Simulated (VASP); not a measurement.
# ZrN in VASP: single point with PBE

Aim: the single point of ZrN with PBE.

Program: VASP 6.6.1. These are calculated values, not measurements. Logs are shortened: lines on timing, memory, paths and dates and some standing lists are left out, and cuts for length are marked.

**1. The cell of the first run**

The cell holds a slab with vacuum, 6 atoms: a = 3.249 Å, b = 3.249 Å, c = 21.895 Å, α = 90.00°, β = 90.00°, γ = 90.00°.

**2. Single point, PBE**

Contents of INCAR:

```
SYSTEM = ZrN
PREC = Accurate
ENCUT = 520
EDIFF = 1E-6
ISMEAR = 1
SIGMA = 0.1
LREAL = .False.
LASPH = .True.
NELM = 120
ALGO = Normal
ISIF = 2
LWAVE = .False.
LCHARG = .True.
LDIPOL = .True.
IDIPOL = 3
DIPOL = 0.5 0.5 0.378
GGA = PE
LELF = .True.
LVHAR = .True.
LVACPOTAV = .True.
NBANDS = 34
GGA_COMPAT = .False.
NELMDL = -8
```

Contents of KPOINTS:

```
regular mesh
0
Gamma
  10 10 1
  0 0 0
```

Contents of POSCAR:

```
ZrN
1.0
    3.2492474845      0.0000000000      0.0000000000
    0.0000000000      3.2492474845      0.0000000000
    0.0000000000      0.0000000000     21.8949522576
Zr N
3 3
Direct
    0.0000000000      0.0000000000      0.2740357654
    0.5000000000      0.5000000000      0.3774409993
    0.0000000000      0.0000000000      0.4878225237
    0.5000000000      0.5000000000      0.2740357654
    0.0000000000      0.0000000000      0.3770213646
    0.5000000000      0.5000000000      0.4789270301
```

Potentials or basis: VASP PAW PBE potentials, release 64 (Zr_sv, N).

On the command line:

```bash
cat potpaw_PBE.64/Zr_sv/POTCAR potpaw_PBE.64/N/POTCAR > POTCAR
mpirun -np 1 vasp_std > vasp.out
```

OUTCAR:

```text
SYSTEM = ZrN
   PREC = Accurate
   ENCUT = 520
   EDIFF = 1E-6
   ISMEAR = 1
   LREAL = .False.
   LASPH = .True.
   NELM = 120
   ISIF = 2
   GGA = PE
   NELMDL = -8

 ion  position               nearest neighbor table
   1  0.000  0.000  0.274-   5 2.25   4 2.30   4 2.30   4 2.30   4 2.30   2 3.23   2 3.23   2 3.23
                             2 3.23
   2  0.500  0.500  0.377-   6 2.22   4 2.26   5 2.30   5 2.30   5 2.30   5 2.30   1 3.23   1 3.23
                             1 3.23   1 3.23   3 3.33   3 3.33   3 3.33   3 3.33
   3  0.000  0.000  0.488-   6 2.31   6 2.31   6 2.31   6 2.31   5 2.43   2 3.33   2 3.33   2 3.33
                             2 3.33
   4  0.500  0.500  0.274-   2 2.26   1 2.30   1 2.30   1 2.30   1 2.30
   5  0.000  0.000  0.377-   1 2.25   2 2.30   2 2.30   2 2.30   2 2.30   3 2.43
   6  0.500  0.500  0.479-   2 2.22   3 2.31   3 2.31   3 2.31   3 2.31

  LATTYP: Found a simple tetragonal cell.
 ALAT       =     3.2492474845
 C/A-ratio  =     6.7384686338

  Lattice vectors:

 A1 = (   3.2492474845,   0.0000000000,   0.0000000000)
 A2 = (   0.0000000000,   3.2492474845,   0.0000000000)
 A3 = (   0.0000000000,   0.0000000000,  21.8949522576)

Analysis of symmetry for initial positions (statically):
=====================================================================
 Subroutine PRICEL returns:
 Original cell was already a primitive cell.

 Routine SETGRP: Setting up the symmetry group for a
 simple tetragonal supercell.

 Subroutine GETGRP returns: Found  8 space group operations
 (whereof  8 operations were pure point group operations)
 out of a pool of 16 trial point group operations.

The static configuration has the point symmetry C_4v.

Analysis of symmetry for dynamics (positions and initial velocities):
=====================================================================
 Subroutine PRICEL returns:
 Original cell was already a primitive cell.

 Routine SETGRP: Setting up the symmetry group for a
 simple tetragonal supercell.

 Subroutine GETGRP returns: Found  8 space group operations
 (whereof  8 operations were pure point group operations)
 out of a pool of 16 trial point group operations.

The dynamic configuration has the point symmetry C_4v.

 Subroutine INISYM returns: Found  8 space group operations
 (whereof  8 operations are pure point group operations),
 and found     1 'primitive' translations

----------------------------------------------------------------------------------------

                                     Primitive cell

  volume of cell :     231.1583

  direct lattice vectors                    reciprocal lattice vectors
     3.249247485  0.000000000  0.000000000     0.307763568  0.000000000  0.000000000
     0.000000000  3.249247485  0.000000000     0.000000000  0.307763568  0.000000000
     0.000000000  0.000000000 21.894952258     0.000000000  0.000000000  0.045672628

  length of vectors
     3.249247485  3.249247485 21.894952258     0.307763568  0.307763568  0.045672628

  position of ions in fractional coordinates (direct lattice)
     0.000000000  0.000000000  0.274035765
     0.500000000  0.500000000  0.377440999
     0.000000000  0.000000000  0.487822524
     0.500000000  0.500000000  0.274035765
     0.000000000  0.000000000  0.377021365
     0.500000000  0.500000000  0.478927030

  ion indices of the primitive-cell ions
   primitive index   ion index
                 1           1
                 2           2
                 3           3
                 4           4
                 5           5
                 6           6

----------------------------------------------------------------------------------------

 KPOINTS: regular mesh

Automatic generation of k-mesh.
 Grid dimensions read from file:
 generate k-points for:   10   10    1

 Generating k-lattice:

  Cartesian coordinates                     Fractional coordinates (reciprocal lattice)
     0.030776357  0.000000000  0.000000000     0.100000000  0.000000000  0.000000000
     0.000000000  0.030776357  0.000000000     0.000000000  0.100000000  0.000000000
     0.000000000  0.000000000  0.045672628     0.000000000  0.000000000  1.000000000

  Length of vectors
     0.030776357  0.030776357  0.045672628

  Shift w.r.t. Gamma in fractional coordinates (k-lattice)
     0.000000000  0.000000000  0.000000000

 Subroutine IBZKPT returns following result:
 ===========================================

 Found     21 irreducible k-points:

 Following reciprocal coordinates:
            Coordinates               Weight
  0.000000  0.000000  0.000000      1.000000
  0.100000  0.000000  0.000000      4.000000
  0.200000  0.000000  0.000000      4.000000
  0.300000  0.000000  0.000000      4.000000
  0.400000  0.000000  0.000000      4.000000
  0.500000  0.000000  0.000000      2.000000
[... 13 lines left out ...]
  0.500000  0.400000  0.000000      4.000000
  0.500000  0.500000  0.000000      1.000000
   k-points           NKPTS =     21   k-points in BZ     NKDIM =     21   number of bands    NBANDS=     34
   number of dos      NEDOS =    301   number of ions     NIONS =      6
   total plane-waves  NPLWV =  96768
   dimension x,y,z NGX =    24 NGY =   24 NGZ =  168
   dimension x,y,z NGXF=    48 NGYF=   48 NGZF=  336
   ions per type =               3   3
   NGX,Y,Z   is equivalent  to a cutoff of  12.28, 12.28, 12.76 a.u.
   NGXF,Y,Z  is equivalent  to a cutoff of  24.56, 24.56, 25.51 a.u.
 SYSTEM =  ZrN
   PREC   = accura    normal or accurate (medium, high low for compatibility)
   ISTART =      0    job   : 0-new  1-cont  2-samecut
   ICHARG =      2    charge: 1-file 2-atom 10-const
   ISPIN  =      1    spin polarized calculation?
   LNONCOLLINEAR =      F non collinear calculations
   LSORBIT =      F    spin-orbit coupling
   LASPH  =      T    aspherical Exc in radial PAW
   ENCUT  =  520.0 eV  38.22 Ry    6.18 a.u.   6.04  6.04 40.71*2*pi/ulx,y,z
   NELM   =    120;   NELMIN=  2; NELMDL= -8     # of ELM steps
   EDIFF  = 0.1E-05   stopping-criterion for ELM
   LREAL  =      F    real-space projection
   EDIFFG = 0.1E-04   stopping-criterion for IOM
   NSW    =      0    number of steps for IOM
   IBRION =     -1    ionic relax: 0-MD 1-quasi-New 2-CG
   NFREE  =      0    steps in history (QN), initial steepest desc. (CG)
   ISIF   =      2    stress and relaxation
   ISYM   =      2    0-nonsym 1-usesym 2-fastsym
   POTIM  = 0.5000    time-step for ionic-motion
   TEBEG  =    0.0;   TEEND  =   0.0 temperature during run
   PSTRESS=    0.0 pullay stress
   NELECT =      51.0000    total number of electrons
   NUPDOWN=      -1.0000    fix difference up-down
   EMIN   =  10.00;   EMAX   =-10.00  energy-range for DOS
   EFERMI =   0.00;   METHOD = LEGACY
   ISMEAR =     1;   SIGMA  =   0.10  broadening in eV -4-tet -1-fermi 0-gaus
   EFERMI_NEDOS =   21; number of points for ismear=-14 and -15
   IALGO  =     38    algorithm
   IMIX   =      4    mixing-type and parameters
     AMIX     =   0.40;   BMIX     =  1.00
     AMIX_MAG =   1.60;   BMIX_MAG =  1.00
  volume/ion in A,a.u.               =      38.53       259.99
  Fermi-wavevector in a.u.,A,eV,Ry     =   0.989225  1.869364 13.314197  0.978566
  Thomas-Fermi vector in A             =   2.120808
   LORBIT       =      0    0 simple, 1 ext, 2 COOP (PROOUT), +10 PAW based schemes
   GGA     = PE    functional components
   LHFCALC =     F    Hartree Fock is set to
   AEXX    =    0.0000 exact exchange contribution
   IVDW    =     0    specifies the selected vdW correction
   LEPSILON=     F    determine dielectric tensor
   LRPA    =     F    only Hartree local field effects (RPA)
 non-spin polarized calculation
 Methfessel and Paxton  Order N= 1 SIGMA  =   0.10
  energy-cutoff  :      520.00
  volume of cell :      231.16
 maximum number of plane-waves:      6280
   NGX = 13   NGY = 13   NGZ = 81

 dipolmoment           0.000000      0.000000     -0.003425 electrons x Angstroem

 number of electron      50.9999998 magnetization

 dipolmoment           0.000000      0.000000      0.041547 electrons x Angstroem

 Free energy of the ion-electron system (eV)
  ---------------------------------------------------
  ext. energy  EPLUGINS =         0.00000000
  ---------------------------------------------------
  free energy    TOTEN  =       -58.70430575 eV

  energy without entropy =      -58.70854185  energy(sigma->0) =      -58.70571778

 E-fermi :   1.8854     XC(G=0):  -4.9897

 val. band max:        1.7953644132   @ k =   0.3000   0.1000   0.0000
 cond. band min:       1.9190833677   @ k =   0.5000   0.5000   0.0000
 fundamental gap:      0.1237189545
 Fermi energy:         1.8853736041

 k-point     1 :       0.0000    0.0000    0.0000
  band No.  band energies     occupation
      1     -48.2118      2.00000
      2     -48.0386      2.00000
      3     -47.6524      2.00000
      4     -26.5239      2.00000
      5     -26.3704      2.00000
      6     -25.9588      2.00000
[... 26 lines left out ...]
     33       3.9257      0.00000
     34       3.9257      0.00000

 k-point     2 :       0.1000    0.0000    0.0000
  band No.  band energies     occupation
      1     -48.2075      2.00000
      2     -48.0338      2.00000
      3     -47.6487      2.00000
      4     -26.5139      2.00000
      5     -26.3769      2.00000
      6     -26.0207      2.00000
[... 26 lines left out ...]
     33       3.8836     -0.00000
     34       4.2771      0.00000

 k-point     3 :       0.2000    0.0000    0.0000
  band No.  band energies     occupation
      1     -48.1962      2.00000
      2     -48.0212      2.00000
      3     -47.6390      2.00000
      4     -26.4935      2.00000
      5     -26.4016      2.00000
      6     -26.1736      2.00000
[... 26 lines left out ...]
     33       3.9385      0.00000
     34       4.7575      0.00000
[... 593 lines left out ...]
 k-point    20 :       0.5000    0.4000    0.0000
  band No.  band energies     occupation
      1     -48.1292      2.00000
      2     -47.9498      2.00000
      3     -47.5733      2.00000
      4     -26.4184      2.00000
      5     -26.4008      2.00000
      6     -26.3362      2.00000
[... 26 lines left out ...]
     33       5.9529      0.00000
     34       6.0785      0.00000

 k-point    21 :       0.5000    0.5000    0.0000
  band No.  band energies     occupation
      1     -48.1252      2.00000
      2     -47.9457      2.00000
      3     -47.5690      2.00000
      4     -26.4123      2.00000
      5     -26.4123      2.00000
      6     -26.3441      2.00000
[... 26 lines left out ...]
     33       6.2234      0.00000
     34       6.3243      0.00000

------------------------ aborting loop because EDIFF is reached ----------------------------------------

  FORCE on cell =-STRESS in cart. coord.  units (eV):
  Direction    XX          YY          ZZ          XY          YZ          ZX
  --------------------------------------------------------------------------------------
  -------------------------------------------------------------------------------------
  Total       -6.2711579     -6.2711579     -1.9674485      0.0000000      0.0000000      0.0000000
  in kB      -43.4659055    -43.4659055    -13.6365457      0.0000000      0.0000000      0.0000000
  external PRESSURE =     -33.5227855 kB  Pullay stress =       0.0000000 kB

 VOLUME and BASIS-vectors are now :
 -----------------------------------------------------------------------------
  energy-cutoff  :      520.00
  volume of cell :      231.16
      direct lattice vectors                 reciprocal lattice vectors
     3.249247485  0.000000000  0.000000000     0.307763568  0.000000000  0.000000000
     0.000000000  3.249247485  0.000000000     0.000000000  0.307763568  0.000000000
     0.000000000  0.000000000 21.894952258     0.000000000  0.000000000  0.045672628

 POSITION                                       TOTAL-FORCE (eV/Angst)
 -----------------------------------------------------------------------------------
      0.00000      0.00000      6.00000        -0.000000     -0.000000      1.065927
      1.62462      1.62462      8.26405        -0.000000     -0.000000      0.235421
      0.00000      0.00000     10.68085         0.000000     -0.000000     -2.200093
      1.62462      1.62462      6.00000        -0.000000      0.000000     -0.994008
      0.00000      0.00000      8.25486        -0.000000     -0.000000      0.281203
      1.62462      1.62462     10.48608        -0.000000     -0.000000      1.611550
 -----------------------------------------------------------------------------------
    total drift:                                0.000000     -0.000000     -0.000227

  FREE ENERGIE OF THE ION-ELECTRON SYSTEM (eV)
  ---------------------------------------------------
  free  energy   TOTEN  =       -58.7043057455 eV

  energy  without entropy=      -58.7085418488  energy(sigma->0) =      -58.70571778

 vacuum level on the upper side and lower side of the slab         5.174         4.462
```

Run time: 4.6 min. Hardware: 1 thread of Intel Xeon 8481C, shared host; peak memory 0.37 GiB.

Results:

```
Free energy            : -58.7043 eV
Largest force          : 2.200 eV/Å
Band gap on the k mesh : zero (an odd number of electrons rules out a gap without spin polarisation)
```

Forces in eV/Å, atoms in the order of the input:
```
Zr   0.000  0.000  1.066
Zr   0.000  0.000  0.235
Zr   0.000  0.000 -2.200
N    0.000  0.000 -0.994
N    0.000  0.000  0.281
N    0.000  0.000  1.612
```

Levels at points of the mesh, in eV from the Fermi level:
```csv
k point,band 23,band 24,band 25,band 26,band 27,band 28
"(0.00, 0.00, 0.00)",-3.01,-2.48,-2.48,-2.12,-1.05,-0.66
"(0.50, 0.00, 0.00)",-4.99,-4.35,0.98,1.19,1.61,1.77
"(0.50, 0.50, 0.00)",-3.29,-2.73,-1.56,-1.56,0.03,0.03
```

Caveat: an odd number of electrons without spin polarisation forces a metal; a magnetic or distorted state may lie lower.

The gap in the log of VASP goes by the Fermi energy; the results here count the filled bands.